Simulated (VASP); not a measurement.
# CoSi2 (Fm-3m) in VASP: further runs

CoSi2 is run at these levels: PBE; tasks: single point.

All numbers are computed with VASP 6.6.1; they aren't measurements. Logs are shortened: lines on timing, memory, paths and dates and some standing lists are left out, and cuts for length are marked.

## (1) The cell of the first run

Symmetry: Fm-3m, No. 225, cubic system. The conventional cell has a = 5.213 Å, b = 5.213 Å, c = 5.213 Å, α = 90.00°, β = 90.00°, γ = 90.00°. Co (site symmetry m-3m) has 8 Si at 2.26 Å within 3.0 Å. Within 3.0 Å of Si (site symmetry -43m) lie 4 Co at 2.26 Å and 6 Si at 2.61 Å.

## (2) Single point, PBE, collinear spin, ferromagnetic start (11.81 Å³/atom)

Input file INCAR:

```
SYSTEM = CoSi2
PREC = Accurate ; ENCUT = 520
EDIFF = 1E-6 ; ISMEAR = 0
SIGMA = 0.15 ; LREAL = .FALSE.
LASPH = .TRUE. ; NELM = 150
ALGO = Normal ; ISIF = 2
LWAVE = .FALSE. ; LCHARG = .FALSE.
ISPIN = 2 ; MAGMOM = 1.375 0 0
LORBIT = 11 ; NUPDOWN = 1.375
LMAXMIX = 4 ; GGA = PE
NBANDS = 20
```

Input file KPOINTS:

```
regular mesh
0
G
  14 14 14
  0 0 0
```

Input file POSCAR:

```
CoSi2
1.0
    0.0000000000      2.6066888915      2.6066888915
    2.6066888915      0.0000000000      2.6066888915
    2.6066888915      2.6066888915      0.0000000000
Co Si
1 2
Direct
    0.0000000000      0.0000000000      0.0000000000
    0.2500000000      0.2500000000      0.2500000000
    0.7500000000      0.7500000000      0.7500000000
```

Potentials or basis: VASP PAW PBE potentials, release 64 (Co, Si).

Run with:

```
cat potpaw_PBE.64/Co/POTCAR potpaw_PBE.64/Si/POTCAR > POTCAR
mpirun -np 1 vasp_std > vasp.out
```

OUTCAR:

```text
SYSTEM = CoSi2
   PREC = Accurate
   ENCUT = 520
   EDIFF = 1E-6
   ISMEAR = 0
   LREAL = .FALSE.
   LASPH = .TRUE.
   NELM = 150
   ISIF = 2
   ISPIN = 2
   LORBIT = 11
   NUPDOWN = 1.375
   GGA = PE

 ion  position               nearest neighbor table
   1  0.000  0.000  0.000-   3 2.26   3 2.26   3 2.26   2 2.26   3 2.26   2 2.26   2 2.26   2 2.26

   2  0.250  0.250  0.250-   1 2.26   1 2.26   1 2.26   1 2.26   3 2.61   3 2.61   3 2.61   3 2.61
                             3 2.61   3 2.61
   3  0.750  0.750  0.750-   1 2.26   1 2.26   1 2.26   1 2.26   2 2.61   2 2.61   2 2.61   2 2.61
                             2 2.61   2 2.61

  LATTYP: Found a face centered cubic cell.
 ALAT       =     5.2133777830

  Lattice vectors:

 A1 = (   0.0000000000,   2.6066888915,   2.6066888915)
 A2 = (   2.6066888915,   0.0000000000,   2.6066888915)
 A3 = (   2.6066888915,   2.6066888915,   0.0000000000)

Analysis of symmetry for initial positions (statically):
=====================================================================
 Subroutine PRICEL returns:
 Original cell was already a primitive cell.

 Routine SETGRP: Setting up the symmetry group for a
 face centered cubic supercell.

 Subroutine GETGRP returns: Found 48 space group operations
 (whereof 48 operations were pure point group operations)
 out of a pool of 48 trial point group operations.

The static configuration has the point symmetry O_h .

Analysis of symmetry for dynamics (positions and initial velocities):
=====================================================================
 Subroutine PRICEL returns:
 Original cell was already a primitive cell.

 Routine SETGRP: Setting up the symmetry group for a
 face centered cubic supercell.

 Subroutine GETGRP returns: Found 48 space group operations
 (whereof 48 operations were pure point group operations)
 out of a pool of 48 trial point group operations.

The dynamic configuration has the point symmetry O_h .

Analysis of structural, dynamic, and magnetic symmetry:
=====================================================================
 Subroutine PRICEL returns:
 Original cell was already a primitive cell.

 Routine SETGRP: Setting up the symmetry group for a
 face centered cubic supercell.

 Subroutine GETGRP returns: Found 48 space group operations
 (whereof 48 operations were pure point group operations)
 out of a pool of 48 trial point group operations.

The overall configuration has the point symmetry O_h .
[... 118 lines left out ...]
   IALGO  =     38    algorithm
   IMIX   =      4    mixing-type and parameters
     AMIX     =   0.40;   BMIX     =  1.00
     AMIX_MAG =   1.60;   BMIX_MAG =  1.00
  volume/ion in A,a.u.               =      11.81        79.68
  Fermi-wavevector in a.u.,A,eV,Ry     =   1.281716  2.422093 22.351609  1.642797
  Thomas-Fermi vector in A             =   2.414070
   LORBIT       =     11    0 simple, 1 ext, 2 COOP (PROOUT), +10 PAW based schemes
   GGA     = PE    functional components
   LHFCALC =     F    Hartree Fock is set to
   AEXX    =    0.0000 exact exchange contribution
   IVDW    =     0    specifies the selected vdW correction
   LEPSILON=     F    determine dielectric tensor
   LRPA    =     F    only Hartree local field effects (RPA)
 spin polarized calculation
 Gauss-broadening in eV      SIGMA  =   0.15
  energy-cutoff  :      520.00
  volume of cell :       35.42
 maximum number of plane-waves:       967
   NGX = 13   NGY = 13   NGZ = 13

 number of electron      17.0000002 magnetization       1.3750000

 Free energy of the ion-electron system (eV)
  ---------------------------------------------------
  ext. energy  EPLUGINS =         0.00000000
  ---------------------------------------------------
  free energy    TOTEN  =       -18.15017402 eV

  energy without entropy =      -18.12742300  energy(sigma->0) =      -18.13879851

 E-fermi :  10.6420     XC(G=0): -12.1234

 val. band max:       13.2482638777   @ k =   0.4286   0.2857   0.0714
 cond. band min:      10.6461319098   @ k =   0.3571   0.2857   0.0000
 fundamental gap:     -2.6021319679
 Fermi energy:        13.2492519906

 spin component 1

 k-point     1 :       0.0000    0.0000    0.0000
  band No.  band energies     occupation
      1      -2.6896      1.00000
      2       6.4670      1.00000
      3       6.4670      1.00000
      4       6.4670      1.00000
      5       8.5870      1.00000
      6       8.5870      1.00000
[... 541 lines left out ...]
     19      26.4296      0.00000
     20      28.5462      0.00000

 [... further k-points ...]

 spin component 2

 k-point     1 :       0.0000    0.0000    0.0000
  band No.  band energies     occupation
      1      -2.3740      1.00000
      2       6.9833      1.00000
      3       6.9833      1.00000
      4       6.9833      1.00000
      5       9.2929      1.00000
      6       9.2929      1.00000
[... 541 lines left out ...]
     19      26.6771      0.00000
     20      28.9034      0.00000

 [... further k-points ...]
[... 5 lines left out ...]
  --------------------------------------------------------------------------------------
  -------------------------------------------------------------------------------------
  Total        5.8647798      5.8647798      5.8647798     -0.0000000      0.0000000     -0.0000000
  in kB      265.2556821    265.2556821    265.2556821     -0.0000000      0.0000000     -0.0000000
  external PRESSURE =     265.2556821 kB  Pullay stress =       0.0000000 kB

 VOLUME and BASIS-vectors are now :
 -----------------------------------------------------------------------------
  energy-cutoff  :      520.00
  volume of cell :       35.42
      direct lattice vectors                 reciprocal lattice vectors
     0.000000000  2.606688892  2.606688892    -0.191814221  0.191814221  0.191814221
     2.606688892  0.000000000  2.606688892     0.191814221 -0.191814221  0.191814221
     2.606688892  2.606688892  0.000000000     0.191814221  0.191814221 -0.191814221

 POSITION                                       TOTAL-FORCE (eV/Angst)
 -----------------------------------------------------------------------------------
      0.00000      0.00000      0.00000         0.000000     -0.000000      0.000000
      1.30334      1.30334      1.30334        -0.000000     -0.000000     -0.000000
      3.91003      3.91003      3.91003         0.000000      0.000000     -0.000000
 -----------------------------------------------------------------------------------
    total drift:                               -0.000000     -0.000000      0.000000

  FREE ENERGIE OF THE ION-ELECTRON SYSTEM (eV)
  ---------------------------------------------------
  free  energy   TOTEN  =       -18.1501740155 eV

  energy  without entropy=      -18.1274229993  energy(sigma->0) =      -18.13879851

 total charge

# of ion       s       p       d       tot
------------------------------------------
    1        0.588   0.820   7.654   9.062
    2        0.744   0.919   0.000   1.663
    3        0.744   0.919   0.000   1.663
--------------------------------------------------
tot          2.075   2.658   7.654  12.387

 magnetization (x)

# of ion       s       p       d       tot
------------------------------------------
    1        0.014   0.162   0.682   0.858
    2        0.034   0.079   0.000   0.113
    3        0.034   0.079   0.000   0.113
--------------------------------------------------
tot          0.082   0.320   0.682   1.084
```

stdout:

```text
POSCAR found type information on POSCAR CoSi
 POSCAR found :  2 types and       3 ions
 scaLAPACK will be used
 LDA part: xc-table for (Slater+PW92), standard interpolation
 POSCAR, INCAR and KPOINTS ok, starting setup
 FFT: planning ... GRIDC
 FFT: planning ... GRID_SOFT
 FFT: planning ... GRID
 WAVECAR not read
 entering main loop
```

Wall time 2.4 min (1 thread of Intel Xeon 8259CL, shared host); peak memory 0.25 GiB.

Results:

```
Free energy                                           : -18.1502 eV
Pressure                                              : 26.5 GPa
Net moment                                            : 1.38 μB per cell
Site moments                                          : Co +0.86; Si +0.11 μB
Valence electrons inside the program's atomic spheres : Co 9.06; Si 1.66
```

Caveat: the cell stands under pressure; the total moment is fixed, so each spin has its own Fermi level.

## (3) Single point, PBE (11.30 Å³/atom)

This run uses another cell than the first one, of 11.30 Å³/atom.

Input file INCAR:

```
PREC = Accurate
ENCUT = 520
EDIFF = 1E-7
ISMEAR = 0
SIGMA = 0.15
LREAL = F
LASPH = T
NELM = 100
ALGO = Normal
ISIF = 2
LWAVE = F
LCHARG = F
GGA = PE
NBANDS = 16
```

Input file KPOINTS:

```
regular mesh
0
Gamma
  14 14 14
```

Input file POSCAR:

```
CoSi2
1.0
    0.0000000000      2.5683793221      2.5683793221
    2.5683793221      0.0000000000      2.5683793221
    2.5683793221      2.5683793221      0.0000000000
Co Si
1 2
Direct
    0.0000000000      0.0000000000      0.0000000000
    0.2500000000      0.2500000000      0.2500000000
    0.7500000000      0.7500000000      0.7500000000
```

Potentials or basis: VASP PAW PBE potentials, release 64 (Co, Si).

Run with:

```
cat potpaw_PBE.64/Co/POTCAR potpaw_PBE.64/Si/POTCAR > POTCAR
mpirun -np 1 vasp_std > vasp.out
```

OUTCAR:

```text
PREC = Accurate
   ENCUT = 520
   EDIFF = 1E-7
   ISMEAR = 0
   LREAL = F
   LASPH = T
   NELM = 100
   ISIF = 2
   GGA = PE

 ion  position               nearest neighbor table
   1  0.000  0.000  0.000-   3 2.22   3 2.22   3 2.22   2 2.22   3 2.22   2 2.22   2 2.22   2 2.22

   2  0.250  0.250  0.250-   1 2.22   1 2.22   1 2.22   1 2.22   3 2.57   3 2.57   3 2.57   3 2.57
                             3 2.57   3 2.57
   3  0.750  0.750  0.750-   1 2.22   1 2.22   1 2.22   1 2.22   2 2.57   2 2.57   2 2.57   2 2.57
                             2 2.57   2 2.57

  LATTYP: Found a face centered cubic cell.
 ALAT       =     5.1367586442

  Lattice vectors:

 A1 = (   0.0000000000,   2.5683793221,   2.5683793221)
 A2 = (   2.5683793221,   0.0000000000,   2.5683793221)
 A3 = (   2.5683793221,   2.5683793221,   0.0000000000)

Analysis of symmetry for initial positions (statically):
=====================================================================
 Subroutine PRICEL returns:
 Original cell was already a primitive cell.

 Routine SETGRP: Setting up the symmetry group for a
 face centered cubic supercell.

 Subroutine GETGRP returns: Found 48 space group operations
 (whereof 48 operations were pure point group operations)
 out of a pool of 48 trial point group operations.

The static configuration has the point symmetry O_h .

Analysis of symmetry for dynamics (positions and initial velocities):
=====================================================================
 Subroutine PRICEL returns:
 Original cell was already a primitive cell.

 Routine SETGRP: Setting up the symmetry group for a
 face centered cubic supercell.

 Subroutine GETGRP returns: Found 48 space group operations
 (whereof 48 operations were pure point group operations)
 out of a pool of 48 trial point group operations.

[... 114 lines left out ...]
   NUPDOWN=      -1.0000    fix difference up-down
   EMIN   =  10.00;   EMAX   =-10.00  energy-range for DOS
   EFERMI =   0.00;   METHOD = LEGACY
   ISMEAR =     0;   SIGMA  =   0.15  broadening in eV -4-tet -1-fermi 0-gaus
   EFERMI_NEDOS =   21; number of points for ismear=-14 and -15
   IALGO  =     38    algorithm
   IMIX   =      4    mixing-type and parameters
     AMIX     =   0.40;   BMIX     =  1.00
     AMIX_MAG =   1.60;   BMIX_MAG =  1.00
  volume/ion in A,a.u.               =      11.30        76.22
  Fermi-wavevector in a.u.,A,eV,Ry     =   1.300834  2.458220 23.023368  1.692170
  Thomas-Fermi vector in A             =   2.432007
   LORBIT       =      0    0 simple, 1 ext, 2 COOP (PROOUT), +10 PAW based schemes
   GGA     = PE    functional components
   LHFCALC =     F    Hartree Fock is set to
   AEXX    =    0.0000 exact exchange contribution
   IVDW    =     0    specifies the selected vdW correction
   LEPSILON=     F    determine dielectric tensor
   LRPA    =     F    only Hartree local field effects (RPA)
 non-spin polarized calculation
 Gauss-broadening in eV      SIGMA  =   0.15
  energy-cutoff  :      520.00
  volume of cell :       33.89
 maximum number of plane-waves:       941
   NGX = 13   NGY = 13   NGZ = 13

 number of electron      16.9999994 magnetization

 Free energy of the ion-electron system (eV)
  ---------------------------------------------------
  ext. energy  EPLUGINS =         0.00000000
  ---------------------------------------------------
  free energy    TOTEN  =       -18.91541873 eV

  energy without entropy =      -18.90552831  energy(sigma->0) =      -18.91047352

 E-fermi :  11.8838     XC(G=0): -12.3342

 val. band max:       11.8001072747   @ k =   0.4286   0.0714   0.0000
 cond. band min:      11.8840739804   @ k =   0.3571   0.0714   0.0000
 fundamental gap:      0.0839667056
 Fermi energy:        11.8837554429

 k-point     1 :       0.0000    0.0000    0.0000
  band No.  band energies     occupation
      1      -2.2568      2.00000
      2       7.2019      2.00000
      3       7.2019      2.00000
      4       7.2019      2.00000
      5       9.5138      2.00000
      6       9.5138      2.00000
[... 433 lines left out ...]
      3       7.3786      2.00000
      4       7.4422      2.00000
      5       8.6261      2.00000
      6       9.7396      2.00000
[... 8 lines left out ...]
     15      20.7420      0.00000
     16      21.2204      0.00000

 [... further k-points ...]
[... 5 lines left out ...]
  --------------------------------------------------------------------------------------
  -------------------------------------------------------------------------------------
  Total        6.3934708      6.3934708      6.3934708     -0.0000000     -0.0000000     -0.0000000
  in kB      302.3011367    302.3011367    302.3011367     -0.0000000     -0.0000000     -0.0000000
  external PRESSURE =     302.3011367 kB  Pullay stress =       0.0000000 kB

 VOLUME and BASIS-vectors are now :
 -----------------------------------------------------------------------------
  energy-cutoff  :      520.00
  volume of cell :       33.89
      direct lattice vectors                 reciprocal lattice vectors
     0.000000000  2.568379322  2.568379322    -0.194675294  0.194675294  0.194675294
     2.568379322  0.000000000  2.568379322     0.194675294 -0.194675294  0.194675294
     2.568379322  2.568379322  0.000000000     0.194675294  0.194675294 -0.194675294

 POSITION                                       TOTAL-FORCE (eV/Angst)
 -----------------------------------------------------------------------------------
      0.00000      0.00000      0.00000        -0.000000      0.000000     -0.000000
      1.28419      1.28419      1.28419         0.000000      0.000000      0.000000
      3.85257      3.85257      3.85257        -0.000000     -0.000000     -0.000000
 -----------------------------------------------------------------------------------
    total drift:                               -0.000000     -0.000000      0.000000

  FREE ENERGIE OF THE ION-ELECTRON SYSTEM (eV)
  ---------------------------------------------------
  free  energy   TOTEN  =       -18.9154187276 eV

  energy  without entropy=      -18.9055283071  energy(sigma->0) =      -18.91047352
```

OSZICAR:

```text
N       E                     dE             d eps       ncg     rms          rms(c)
DAV:   1     0.630974239385E+02    0.63097E+02   -0.69111E+03  3352   0.104E+03
DAV:   2    -0.170802188784E+02   -0.80178E+02   -0.71579E+02  3688   0.209E+02
DAV:   3    -0.202469886450E+02   -0.31668E+01   -0.31203E+01  4344   0.459E+01
DAV:   4    -0.202985270307E+02   -0.51538E-01   -0.51503E-01  3864   0.560E+00
DAV:   5    -0.203000876580E+02   -0.15606E-02   -0.15606E-02  4424   0.100E+00    0.161E+01
DAV:   6    -0.225972792573E+02   -0.22972E+01   -0.20053E+01  3624   0.957E+01    0.144E+01
DAV:   7    -0.189865738012E+02    0.36107E+01   -0.93347E+00  4224   0.759E+01    0.441E+00
DAV:   8    -0.189373200511E+02    0.49254E-01   -0.48570E-01  3600   0.429E+00    0.163E+00
DAV:   9    -0.189152106880E+02    0.22109E-01   -0.66011E-02  4160   0.512E+00    0.483E-01
DAV:  10    -0.189158922921E+02   -0.68160E-03   -0.78613E-03  4568   0.149E+00    0.241E-01
DAV:  11    -0.189153994018E+02    0.49289E-03   -0.14983E-03  4184   0.807E-01    0.279E-02
DAV:  12    -0.189154192343E+02   -0.19832E-04   -0.89069E-05  3752   0.680E-02    0.123E-02
DAV:  13    -0.189154180934E+02    0.11409E-05   -0.51582E-06  4720   0.346E-02    0.463E-03
DAV:  14    -0.189154184724E+02   -0.37893E-06   -0.44987E-07  4000   0.704E-03    0.261E-03
DAV:  15    -0.189154187034E+02   -0.23100E-06   -0.24759E-08  2296   0.287E-03    0.455E-04
DAV:  16    -0.189154187276E+02   -0.24274E-07   -0.11301E-08  2072   0.136E-03
   1 F= -.18915419E+02 E0= -.18910474E+02  d E =-.989042E-02
```

Run time: 26 s. Hardware: 1 thread of Intel Xeon 6975P-C (Granite Rapids), shared host; peak memory 0.19 GiB.

Results:

- Free energy: -18.9154 eV
- Pressure: 30.2 GPa
- Band gap on the k mesh: zero (an odd number of electrons rules out a gap without spin polarisation)

Levels at points of the mesh, in eV from the Fermi level:
```tsv
k point	band 6	band 7	band 8	band 9	band 10	band 11	band 12	band 13
(0.00, 0.00, 0.00)	-2.37	2.08	3.46	3.46	3.46	3.93	3.93	3.93
(0.50, 0.00, 0.00)	-2.01	-2.01	-0.54	-0.54	3.10	3.80	3.80	5.50
(0.50, 0.50, 0.00)	-2.34	-2.34	-2.30	-1.65	2.12	2.98	8.67	10.91
```

Caveat: the cell stands under pressure; the run has no spin polarisation. Spin polarisation is off, so any magnetic state and its effect on volume and gap are missing.

## (4) Single point, PBE (11.81 Å³/atom)

Input file INCAR:

```
SYSTEM = CoSi2
  PREC = Accurate
  ENCUT = 520
  EDIFF = 1E-7
  ISMEAR = 0
  SIGMA = 0.15
  LREAL = .False.
  LASPH = .True.
  NELM = 100
  ALGO = Normal
  ISIF = 2
  LWAVE = .False.
  LCHARG = .False.
  GGA = PE
  NBANDS = 16
```

Input file KPOINTS:

```
regular mesh
0
Gamma
  14 14 14
  0 0 0
```

Input file POSCAR:

```
CoSi2
1.0
    0.0000000000      2.6066888915      2.6066888915
    2.6066888915      0.0000000000      2.6066888915
    2.6066888915      2.6066888915      0.0000000000
Co Si
1 2
Direct
    0.0000000000      0.0000000000      0.0000000000
    0.2500000000      0.2500000000      0.2500000000
    0.7500000000      0.7500000000      0.7500000000
```

Run with:

```
cat potpaw_PBE.64/Co/POTCAR potpaw_PBE.64/Si/POTCAR > POTCAR
mpirun -np 1 vasp_std > vasp.out
```

Run time: 26 s. Hardware: 1 thread of Intel Xeon 6975P-C (Granite Rapids), shared host; peak memory 0.19 GiB.

Results (log left out):

| Item | Value |
| --- | --- |
| Free energy | -19.1439 eV |
| Pressure | 17.8 GPa |
| Band gap on the k mesh | zero (an odd number of electrons rules out a gap without spin polarisation) |

Levels at points of the mesh, in eV from the Fermi level:
| k point | band 6 | band 7 | band 8 | band 9 | band 10 | band 11 | band 12 | band 13 |
| --- | --- | --- | --- | --- | --- | --- | --- | --- |
| (0.00, 0.00, 0.00) | -2.20 | 1.59 | 3.46 | 3.46 | 3.46 | 3.74 | 3.74 | 3.74 |
| (0.50, 0.00, 0.00) | -1.86 | -1.86 | -0.52 | -0.52 | 2.95 | 3.65 | 3.65 | 5.07 |
| (0.50, 0.50, 0.00) | -2.19 | -2.19 | -2.16 | -1.53 | 1.92 | 2.96 | 8.63 | 10.43 |

Caveat: the cell stands under pressure; the run has no spin polarisation. Spin polarisation is off, so any magnetic state and its effect on volume and gap are missing.

## (5) The runs side by side

```tsv
spin	fixed moment (μB)	cell	gap on the mesh (eV)	pressure (GPa)
collinear, ferromagnetic start	1.375	a = 3.686 Å, angles 60.0°, 3 atoms	-	26.5
off	-	a = 3.632 Å, angles 60.0°, 3 atoms	none	30.2
off	-	a = 3.686 Å, angles 60.0°, 3 atoms	none	17.8
```

Alike in all rows: task single point; level PBE; potentials or basis VASP PAW PBE potentials, release 64 (Co, Si); k mesh 14 × 14 × 14; cutoff (eV) 520; smearing gaussian 0.15 eV.

Caveats: the cell stands under pressure; the total moment is fixed, so each spin has its own Fermi level (at least some runs).

Total energies depend on the potentials used, so only differences within one code and one set of settings carry meaning.
